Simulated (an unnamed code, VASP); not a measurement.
Two plane-wave programs on BiH

```
CELL_PARAMETERS angstrom
0.00000 2.80434 2.99304
2.63660 0.00000 2.99304
2.63660 2.80434 0.00000
ATOMIC_POSITIONS crystal
Bi 0.00000 0.00000 0.00000
H 0.50000 0.50000 0.50000
```

Alike in both runs: task relaxation of cell and atoms; functional PBE; k mesh 6 × 6 × 6; occupations gaussian, width 0.1 eV; no spin polarisation.

|  | VASP | unnamed code |
| --- | --- | --- |
| version | VASP 6.6.1 | unnamed code |
| potentials or method | VASP PAW PBE potentials, release 64 (Bi_d, H), cutoff 600 eV | scalar-relativistic, plane waves, PAW |
| valence electrons in the cell | 16 | 16 |

|  | VASP | unnamed code | unnamed code less VASP |
| --- | --- | --- | --- |
| gap on the k mesh at the Fermi level, each at its own relaxed structure (eV) | none | none | - |
| relaxed volume (Å³/atom) | 17.22 | 17.19 | -0.026 |
| relaxed length of the cell vector where the two differ most in proportion (Å) | 3.582 | 3.579 | -0.0033 |

A gap of «none» marks a metal or a gap that the smearing closes.

Neither program's run includes spin-orbit coupling. Noted on VASP's run: the volume moved by over 15 %.

How long it took:

- unnamed code: 4.1 s of wall time on 1 thread of an AMD EPYC 9B45 (Zen 5), started by `dft run input.yaml --threads 1 --pin off --max-ram 2560MiB --backend cpu --events-out ev --progress --plain --runs-dir out`.

Each run was timed once on a shared host, so it is rough. The unnamed code's time covers its whole relaxation, of 7 steps. The unnamed code was a development build.
